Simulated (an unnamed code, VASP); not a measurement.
AlCu in VASP and in the unnamed code

File INCAR:

```
SYSTEM = AlCu
PREC     = Accurate       ! precision mode
ENCUT    = 520            ! plane-wave cutoff, eV
EDIFF    = 1E-6           ! SCF threshold, eV
ISMEAR   = 0              ! smearing method
SIGMA    = 0.1            ! smearing width, eV
LREAL    = .False.        ! projectors in reciprocal space
LASPH    = .True.         ! aspherical terms in the spheres
NELM     = 60             ! most SCF steps
ALGO     = Normal         ! electronic algorithm
ISIF     = 2              ! what is computed and relaxed
LWAVE    = .False.        ! write WAVECAR
LCHARG   = .True.         ! write CHGCAR
GGA      = PE             ! functional
LELF     = .True.         ! ELF
LVHAR    = .True.       
NBANDS   = 14             ! bands
```

The input KPOINTS:

```
regular mesh
0
Gamma
  6 6 6
  0 0 0
```

The input POSCAR:

```
AlCu
1.0
    1.3589972300      0.7846174200      4.4384663700
   -1.3589972300      0.7846174200      4.4384663700
    0.0000000000     -1.5692348400      4.4384663700
Al Cu
1 1
Direct
    0.5000000000      0.5000000000      0.5000000000
    0.0000000000      0.0000000000      0.0000000000
```

Input for the unnamed code:

```yaml
crystal:
  lattice:
    - [1.35899723, 0.78461742, 4.43846637]
    - [-1.35899723, 0.78461742, 4.43846637]
    - [0.0, -1.56923484, 4.43846637]
  atoms:
    - { symbol: Al, position: [0.5, 0.5, 0.5] }
    - { symbol: Cu, position: [0.0, 0.0, 0.0] }
basis:
  ecutwfc: 420
kpoints:
  mp_grid: { grid: [6, 6, 6] }
hamiltonian:
  xc: pbe
scf:
  occupations: { method: gaussian, width: 0.1 }
  lower_state_search: "off"
output:
  forces: true
  stress: true
  eigenvalues: true
```

Alike in both runs: task single point; functional PBE; k mesh 6 × 6 × 6; occupations gaussian, width 0.1 eV; no spin polarisation.

```csv
,VASP,unnamed code
version,VASP 6.6.1,unnamed code
potentials or method,"VASP PAW PBE potentials, release 64 (Al, Cu), cutoff 520 eV","scalar-relativistic, plane waves, PAW"
valence electrons in the cell,14,22
```

|  | VASP | unnamed code | unnamed code less VASP |
| --- | --- | --- | --- |
| gap on the k mesh at the Fermi level (eV) | none | none | - |
| pressure (GPa) | -4.2 | -4.3 | -0.09 |
| traceless stress, the component that is largest in VASP (GPa) | -8.34 | -8.43 | -0.090 |

A gap of «none» marks a metal or a gap that the smearing closes. VASP's potentials hold 14 valence electrons a cell and the unnamed code's 22, so a difference there can come from the potentials and not from the codes.

The k mesh is coarse, so the values compare programs but aren't converged.

Run times:

- unnamed code: 1 s of wall time on 1 thread of an Intel Xeon at 2.7 GHz, started by `dft run input.yaml --threads 1 --pin off --max-ram 2560MiB --backend cpu --events-out ev --progress --plain --runs-dir out`.

Each run was timed once on a shared host, so it is rough. A run may also have computed things that aren't shown. The unnamed code was a development build. These times show the scale of the cost.
